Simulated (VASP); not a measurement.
Wanted: the native input for a VASP 6.6.1 run.

| Quantity | Value |
| --- | --- |
| Task | single point |
| Functional | HSE06 |
| Potentials or basis | VASP PAW PBE potentials, release 64 (Mg, O) |
| Cutoff | 640 eV |
| k mesh | 8 × 8 × 8 |
| Occupations | gaussian, width 0.01 eV |
| Spin | no spin polarisation |
| Dipole correction | no |
| Grid for exact exchange (PRECFOCK) | Normal |
| Second try | crashed |
| Further INCAR settings | ALGO = All; EDIFF = 1e-06; NBANDS = 11 |
| Share of exact exchange | 0.25 |
| Screening parameter | 0.2079 1/Å |

MgO:

```
Mg O
1.0
     0.00000    2.21379    2.10217
     2.10217    0.00000    2.10217
     2.10217    2.21379    0.00000
Mg O
1 1
Direct
  0.00000 0.00000 0.00000
  0.50000 0.50000 0.50000
```

This cell differs from its parent crystal: uniaxial y strain +5.3%.

These files were run (other wordings do the same):

POSCAR

```
MgO
1.0
    0.0000000000      2.2137931477      2.1021680256
    2.1021680256      0.0000000000      2.1021680256
    2.1021680256      2.2137931477      0.0000000000
Mg O
1 1
Direct
    0.0000000000      0.0000000000      0.0000000000
    0.5000000000      0.5000000000      0.5000000000
```

INCAR.step1

```
SYSTEM = MgO
PREC = Accurate ; ENCUT = 640
EDIFF = 1E-5 ; ISMEAR = 0
SIGMA = 0.01 ; LREAL = .False.
LASPH = .True. ; NELM = 300
ALGO = All ; ISIF = 2
LWAVE = .True. ; GGA = PE
NBANDS = 11 ; GGA_COMPAT = .False.
ISEARCH = 1 ; KPAR = 4
```

INCAR.step2

```
SYSTEM = MgO
PREC = Accurate ; ENCUT = 640
EDIFF = 1E-6 ; ISMEAR = 0
SIGMA = 0.01 ; LREAL = .False.
LASPH = .True. ; NELM = 300
ALGO = All ; ISIF = 2
LWAVE = .False. ; LCHARG = .True.
GGA = PE ; LHFCALC = .True.
HFSCREEN = 0.2079 ; PRECFOCK = Normal
LVHAR = .True. ; ISTART = 1
NBANDS = 11 ; GGA_COMPAT = .False.
ISEARCH = 1 ; KPAR = 4
```

KPOINTS

```
regular mesh
0
Gamma
  8 8 8
  0 0 0
```

Potentials or basis: VASP PAW PBE potentials, release 64 (Mg, O).

Run with:

```console
$ cat potpaw_PBE.64/Mg/POTCAR potpaw_PBE.64/O/POTCAR > POTCAR
$ cp INCAR.step1 INCAR
$ mpirun -np 4 vasp_std > vasp.out
$ cp INCAR.step2 INCAR
$ mpirun -np 4 vasp_std > vasp.out
```

It gave:

* Pressure: -8.0 GPa
* Band gap on the k mesh: 5.86 eV

Caveat: the cell differs from its parent crystal (uniaxial y strain +5.3%); the stress differs along the axes, from -13 to -6 GPa; the PAW data sets were made with another functional, which shifts forces and pressure a little.

Wall time 43 min on 4 MPI ranks on Intel(R) Xeon(R) Platinum 8259CL CPU @ 2.50GHz (Skylake/Cascade Lake), on a shared host, peak memory 0.3 GiB a rank.
